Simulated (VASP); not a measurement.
# TiO2 (P4_2/mnm) in VASP: single point with PBE

Aim: the single point of TiO2 with PBE.

Everything below comes from runs of VASP 6.6.1. Logs are shortened: lines on timing, memory, paths and dates and some standing lists are left out, and cuts for length are marked.

## (1) The cell of the first run

It takes space group P4_2/mnm (No. 136, tetragonal). Conventional cell: a = 4.792 Å, b = 4.792 Å, c = 2.892 Å, α = 90.00°, β = 90.00°, γ = 90.00°. Ti (site symmetry mmm) has 6 O at 1.96 to 2.07 Å within 2.6 Å. Within 2.7 Å of O (site symmetry m2m) lie 3 Ti at 1.96 to 2.07 Å and 1 O at 2.64 Å.

## (2) Single point, PBE

INCAR reads:

```
SYSTEM = TiO2
ALGO = Normal
EDIFF = 1E-6
ENCUT = 600
GGA = PE
GGA_COMPAT = .False.
ISIF = 2
ISMEAR = 0
LASPH = .True.
LCHARG = .True.
LELF = .True.
LREAL = .False.
LVHAR = .True.
LWAVE = .False.
NBANDS = 33
NELM = 120
PREC = Accurate
SIGMA = 0.02
```

KPOINTS reads:

```
k-points
0
Gamma
  6 6 10
  0 0 0
```

POSCAR reads:

```
TiO2
1.0
    4.7917245658      0.0000000000      0.0000000000
    0.0000000000      4.7917245658      0.0000000000
    0.0000000000      0.0000000000      2.8917458535
Ti O
2 4
Direct
    0.0000000000      0.0000000000      0.0000000000
    0.5000000000      0.5000000000      0.5000000000
    0.6950000000      0.6950000000      0.0000000000
    0.3050000000      0.3050000000      0.0000000000
    0.8050000000      0.1950000000      0.5000000000
    0.1950000000      0.8050000000      0.5000000000
```

Potentials or basis: VASP PAW PBE potentials, release 64 (Ti_sv, O).

The run is started by

```console
cat potpaw_PBE.64/Ti_sv/POTCAR potpaw_PBE.64/O/POTCAR > POTCAR
mpirun -np 1 vasp_std > vasp.out
```

OUTCAR:

```text
SYSTEM = TiO2
   EDIFF = 1E-6
   ENCUT = 600
   GGA = PE
   ISIF = 2
   ISMEAR = 0
   LASPH = .True.
   LREAL = .False.
   NELM = 120
   PREC = Accurate

 ion  position               nearest neighbor table
   1  0.000  0.000  0.000-   5 1.96   6 1.96   5 1.96   6 1.96   3 2.07   4 2.07
   2  0.500  0.500  0.500-   3 1.96   4 1.96   3 1.96   4 1.96   5 2.07   6 2.07
   3  0.695  0.695  0.000-   2 1.96   2 1.96   1 2.07
   4  0.305  0.305  0.000-   2 1.96   2 1.96   1 2.07
   5  0.805  0.195  0.500-   1 1.96   1 1.96   2 2.07
   6  0.195  0.805  0.500-   1 1.96   1 1.96   2 2.07

  LATTYP: Found a simple tetragonal cell.
 ALAT       =     4.7917245658
 C/A-ratio  =     0.6034874947

  Lattice vectors:

 A1 = (   4.7917245658,   0.0000000000,   0.0000000000)
 A2 = (   0.0000000000,   4.7917245658,   0.0000000000)
 A3 = (   0.0000000000,   0.0000000000,   2.8917458535)

Analysis of symmetry for initial positions (statically):
=====================================================================
 Subroutine PRICEL returns:
 Original cell was already a primitive cell.

 Routine SETGRP: Setting up the symmetry group for a
 simple tetragonal supercell.

 Subroutine GETGRP returns: Found 16 space group operations
 (whereof  8 operations were pure point group operations)
 out of a pool of 16 trial point group operations.

The static configuration has the point symmetry D_2h.
 The point group associated with its full space group is D_4h.

Analysis of symmetry for dynamics (positions and initial velocities):
=====================================================================
 Subroutine PRICEL returns:
 Original cell was already a primitive cell.

 Routine SETGRP: Setting up the symmetry group for a
 simple tetragonal supercell.

 Subroutine GETGRP returns: Found 16 space group operations
 (whereof  8 operations were pure point group operations)
 out of a pool of 16 trial point group operations.

The dynamic configuration has the point symmetry D_2h.
 The point group associated with its full space group is D_4h.

 Subroutine INISYM returns: Found 16 space group operations
 (whereof  8 operations are pure point group operations),
 and found     1 'primitive' translations

----------------------------------------------------------------------------------------
[... 101 lines left out ...]
   EDIFF  = 0.1E-05   stopping-criterion for ELM
   LREAL  =      F    real-space projection
   EDIFFG = 0.1E-04   stopping-criterion for IOM
   NSW    =      0    number of steps for IOM
   IBRION =     -1    ionic relax: 0-MD 1-quasi-New 2-CG
   NFREE  =      0    steps in history (QN), initial steepest desc. (CG)
   ISIF   =      2    stress and relaxation
   ISYM   =      2    0-nonsym 1-usesym 2-fastsym
   POTIM  = 0.5000    time-step for ionic-motion
   TEBEG  =    0.0;   TEEND  =   0.0 temperature during run
   PSTRESS=    0.0 pullay stress
   NELECT =      48.0000    total number of electrons
   NUPDOWN=      -1.0000    fix difference up-down
   EMIN   =  10.00;   EMAX   =-10.00  energy-range for DOS
   EFERMI =   0.00;   METHOD = LEGACY
   ISMEAR =     0;   SIGMA  =   0.02  broadening in eV -4-tet -1-fermi 0-gaus
   EFERMI_NEDOS =   21; number of points for ismear=-14 and -15
   IALGO  =     38    algorithm
   IMIX   =      4    mixing-type and parameters
     AMIX     =   0.40;   BMIX     =  1.00
     AMIX_MAG =   1.60;   BMIX_MAG =  1.00
  volume/ion in A,a.u.               =      11.07        74.68
  Fermi-wavevector in a.u.,A,eV,Ry     =   1.469289  2.776554 29.372406  2.158811
  Thomas-Fermi vector in A             =   2.584685
   LORBIT       =      0    0 simple, 1 ext, 2 COOP (PROOUT), +10 PAW based schemes
   GGA     = PE    functional components
   LHFCALC =     F    Hartree Fock is set to
   AEXX    =    0.0000 exact exchange contribution
   IVDW    =     0    specifies the selected vdW correction
   LEPSILON=     F    determine dielectric tensor
   LRPA    =     F    only Hartree local field effects (RPA)
 non-spin polarized calculation
 Gauss-broadening in eV      SIGMA  =   0.02
  energy-cutoff  :      600.00
  volume of cell :       66.40
 maximum number of plane-waves:      2244
 NGX is ok and might be reduce to    40
   NGX = 19   NGY = 19   NGZ = 11

 number of electron      48.0000003 magnetization

 Free energy of the ion-electron system (eV)
  ---------------------------------------------------
  ext. energy  EPLUGINS =         0.00000000
  ---------------------------------------------------
  free energy    TOTEN  =       -53.55349714 eV

  energy without entropy =      -53.55349714  energy(sigma->0) =      -53.55349714

 E-fermi :   4.1723     XC(G=0): -11.0610

 val. band max:        3.9613361717   @ k =   0.0000   0.0000   0.1000
 cond. band min:       5.8166901554   @ k =   0.0000   0.0000   0.0000
 fundamental gap:      1.8553539838
 Fermi energy:         4.1723339118

 k-point     1 :       0.0000    0.0000    0.0000
  band No.  band energies     occupation
      1     -52.8658      2.00000
      2     -52.8551      2.00000
      3     -29.1219      2.00000
      4     -29.1219      2.00000
      5     -29.0024      2.00000
      6     -29.0024      2.00000
[... 853 lines left out ...]
     32       9.0186      0.00000
     33      10.2704      0.00000

 [... further k-points ...]

------------------------ aborting loop because EDIFF is reached ----------------------------------------

  FORCE on cell =-STRESS in cart. coord.  units (eV):
  Direction    XX          YY          ZZ          XY          YZ          ZX
  --------------------------------------------------------------------------------------
  -------------------------------------------------------------------------------------
  Total       -3.8941489     -3.8941489      1.3391021     -0.0000000      0.0000000      0.0000000
  in kB      -93.9678565    -93.9678565     32.3132373     -0.0000000      0.0000000      0.0000000
  external PRESSURE =     -51.8741585 kB  Pullay stress =       0.0000000 kB

 VOLUME and BASIS-vectors are now :
 -----------------------------------------------------------------------------
  energy-cutoff  :      600.00
  volume of cell :       66.40
      direct lattice vectors                 reciprocal lattice vectors
     4.791724566  0.000000000  0.000000000     0.208693130  0.000000000  0.000000000
     0.000000000  4.791724566  0.000000000     0.000000000  0.208693130  0.000000000
     0.000000000  0.000000000  2.891745853     0.000000000  0.000000000  0.345811856

 POSITION                                       TOTAL-FORCE (eV/Angst)
 -----------------------------------------------------------------------------------
      0.00000      0.00000      0.00000         0.000000      0.000000      0.000000
      2.39586      2.39586      1.44587         0.000000      0.000000      0.000000
      3.33025      3.33025      0.00000        -0.176508     -0.176508     -0.000000
      1.46148      1.46148      0.00000         0.176508      0.176508      0.000000
      3.85734      0.93439      1.44587         0.176508     -0.176508     -0.000000
      0.93439      3.85734      1.44587        -0.176508      0.176508      0.000000
 -----------------------------------------------------------------------------------
    total drift:                                0.000000     -0.000000     -0.000000

  FREE ENERGIE OF THE ION-ELECTRON SYSTEM (eV)
  ---------------------------------------------------
  free  energy   TOTEN  =       -53.5534971358 eV

  energy  without entropy=      -53.5534971358  energy(sigma->0) =      -53.55349714
```

stdout:

```text
POSCAR found type information on POSCAR TiO
 POSCAR found :  2 types and       6 ions
 scaLAPACK will be used
 LDA part: xc-table for (Slater+PW92), standard interpolation
 POSCAR, INCAR and KPOINTS ok, starting setup
 FFT: planning ... GRIDC
 FFT: planning ... GRID_SOFT
 FFT: planning ... GRID
 WAVECAR not read
 entering main loop
```

Wall time 3.3 min (1 thread of Intel Xeon 8481C, shared host); peak memory 0.27 GiB.

Results:

| Quantity | Value |
| --- | --- |
| Free energy | -53.5535 eV |
| Pressure | -5.2 GPa |
| Largest force | 0.250 eV/Å |
| Band gap on the k mesh | 1.86 eV |

Forces on the atoms (eV/Å):
```
Ti   0.000  0.000  0.000
Ti   0.000  0.000  0.000
O   -0.177 -0.177  0.000
O    0.177  0.177  0.000
O    0.177 -0.177  0.000
O   -0.177  0.177  0.000
```

Levels at points of the mesh, in eV from the valence-band top:
```tsv
k point	band 20	band 21	band 22	band 23	band 24	band 25	band 26	band 27	band 28	band 29
(0.00, 0.00, 0.00)	-1.36	-0.37	-0.33	-0.33	0.00	1.86	2.05	2.68	2.69	2.69
(0.50, 0.00, 0.00)	-2.77	-1.08	-1.08	-0.58	-0.58	2.46	2.46	3.06	3.06	3.65
(0.50, 0.50, 0.00)	-1.98	-0.94	-0.94	-0.84	-0.84	1.86	1.86	2.70	2.70	3.89
(0.00, 0.00, 0.50)	-2.78	-1.79	-1.79	-1.29	-1.29	2.88	2.88	3.53	3.53	3.57
(0.50, 0.00, 0.50)	-2.08	-1.82	-1.82	-0.79	-0.79	1.99	1.99	3.56	3.56	3.76
(0.50, 0.50, 0.50)	-2.76	-0.96	-0.96	-0.61	-0.61	2.60	2.60	3.15	3.15	3.60
```

Caveat: the stress differs along the axes, from -9 to 3 GPa. A k mesh can miss the band edges.
